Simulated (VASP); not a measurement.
Crystal: ZrAl2N3.

```
Zr Al N
1.0
     3.33954    0.00000    0.00000
    -1.66977    2.89213    0.00000
     0.00000    0.00000    8.18017
Zr Al N
1 2 3
Cartesian
  0.0000 1.9281 5.4534
  0.0000 0.0000 0.0000
  1.6698 0.9640 2.7267
  0.0000 1.9281 7.4985
  1.6698 0.9640 4.7718
  0.0000 0.0000 2.0450
```

```yaml
Program: VASP 6.6.1
Task: relaxation of cell and atoms
Functional: PBE
Potentials_or_basis: VASP PAW PBE potentials, release 64 (Zr_sv, Al, N)
Cutoff: 600 eV
k_mesh: 6 × 6 × 2
Occupations: gaussian, width 0.1 eV
Spin: no spin polarisation
```

At the start: pressure -5.2 GPa; volume 13.17 Å³/atom.

Task: Where does the relaxation end?

Result: Over 10 steps the energy falls by 137.4 meV/atom and the volume is 12.31 Å³/atom (-6.5 %); space group P3m1 (No. 156, to 0.1 Å) before and after.

The path:
```csv
step,energy change (eV),largest force (eV/Å),pressure (GPa),volume (Å³)
1,0.0000,3.0818,-5.23,79.01
2,-0.6593,1.3478,1.24,74.19
3,-0.6895,1.6706,3.58,72.96
4,-0.8054,0.4702,-2.19,74.61
5,-0.8121,0.4098,-1.17,74.29
6,-0.8193,0.2861,1.13,73.45
7,-0.8225,0.1372,0.29,73.75
8,-0.8242,0.0430,-0.08,73.90
9,-0.8243,0.0449,-0.15,73.93
10,-0.8245,0.0134,0.05,73.83
```

Final structure:
```
Zr Al N
1.0
     3.25121    0.00000    0.00000
    -1.62560    2.81563    0.00000
     0.00000    0.00000    8.06555
Zr Al N
1 2 3
Direct
  0.33333 0.66667 0.67277
  0.00000 0.00000 0.00959
  0.66667 0.33333 0.31813
  0.33333 0.66667 0.94373
  0.66667 0.33333 0.55708
  0.00000 0.00000 0.24870
```

Caveat: the k points lie up to 0.39 Å⁻¹ apart in the final cell, too coarse for converged energies and pressures of a metal; an odd number of electrons without spin polarisation forces a metal; a magnetic or distorted state may lie lower.

Timing: the PBE cell relaxation behind this (6 atoms in its input) took 5.4 min of wall time on one MPI rank of Intel Xeon 8259CL. Command: `mpirun -np 1 vasp_std > vasp.out`. The host was shared with other jobs, which can slow a run.
